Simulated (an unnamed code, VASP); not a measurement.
# Two plane-wave programs on Ru

INCAR

```
SYSTEM = Ru
  PREC = Accurate
  ENCUT = 520
  EDIFF = 1E-6
  ISMEAR = 0
  SIGMA = 0.15
  LREAL = .FALSE.
  LASPH = .TRUE.
  NELM = 80
  ALGO = Fast
  ISIF = 2
  LWAVE = .FALSE.
  LCHARG = .FALSE.
  GGA = CA
  NBANDS = 21
```

Contents of KPOINTS:

```
regular mesh
0
G
  21 21 10
  0 0 0
```

The input POSCAR:

```
Ru
1.0
    2.6740588025      0.0000000000      0.0000000000
   -1.3370294013      2.3158028542      0.0000000000
    0.0000000000      0.0000000000      4.2267610266
Ru
2
Direct
    0.3333333333      0.6666666667      0.2500000000
    0.6666666667      0.3333333333      0.7500000000
```

Input for the unnamed code:

```yaml
crystal:
  lattice:
    - [2.6740588025, 0.0, 0.0]
    - [-1.3370294013, 2.3158028542, 0.0]
    - [0.0, 0.0, 4.2267610266]
  atoms:
    - { symbol: Ru, position: [0.3333333333, 0.6666666667, 0.25] }
    - { symbol: Ru, position: [0.6666666667, 0.3333333333, 0.75] }
basis:
  ecutwfc: 420
kpoints:
  mp_grid: { grid: [21, 21, 10] }
hamiltonian:
  xc: lda
  pseudopotentials: { kind: paw, paw: { folder: soft_1 } }
scf:
  occupations: { method: gaussian, width: 0.15 }
output:
  forces: true
  stress: true
  eigenvalues: true
  write_density: true
  write_potential: true
  elf: true
  volumetric_format: npy
```

Alike in both runs: task single point; functional LDA; k mesh 21 × 21 × 10; occupations gaussian, width 0.15 eV; no spin polarisation.

```csv
,VASP,unnamed code
version,VASP 6.6.1,unnamed code
potentials or method,"VASP PAW LDA potentials, release 64 (Ru_pv), cutoff 520 eV","scalar-relativistic, plane waves, PAW"
valence electrons in the cell,28,32
```

|  | VASP | unnamed code | unnamed code less VASP |
| --- | --- | --- | --- |
| gap on the k mesh at the Fermi level (eV) | none | none | - |
| pressure (GPa) | 1.0 | 0.1 | -0.90 |
| traceless stress, the component that is largest in VASP (GPa) | -0.09 | -0.17 | -0.072 |

LDA's correlation is that of Perdew and Zunger in VASP and of Perdew and Wang (1992) in the unnamed code. A gap of «none» marks a metal or a gap that the smearing closes. VASP's potentials hold 28 valence electrons a cell and the unnamed code's 32, so a difference there can come from the potentials and not from the codes.

Run times:

|  | unnamed code | VASP |
| --- | --- | --- |
| wall time | 17 s | not given |
| run on | 1 thread | 1 core |
| processor | Arm Neoverse N1 | Intel Xeon Platinum 8488C (Sapphire Rapids) |
| launch command | `dft run input.yaml --threads 1 --pin off --max-ram 2048MiB --backend cpu --events-out ev --progress --plain --runs-dir out` | `mpirun -np 1 vasp_std > vasp.out` |

Each time is that of a single run on a host shared with other jobs, which can slow it. A time includes anything else that the run computed. The unnamed code was a development build.
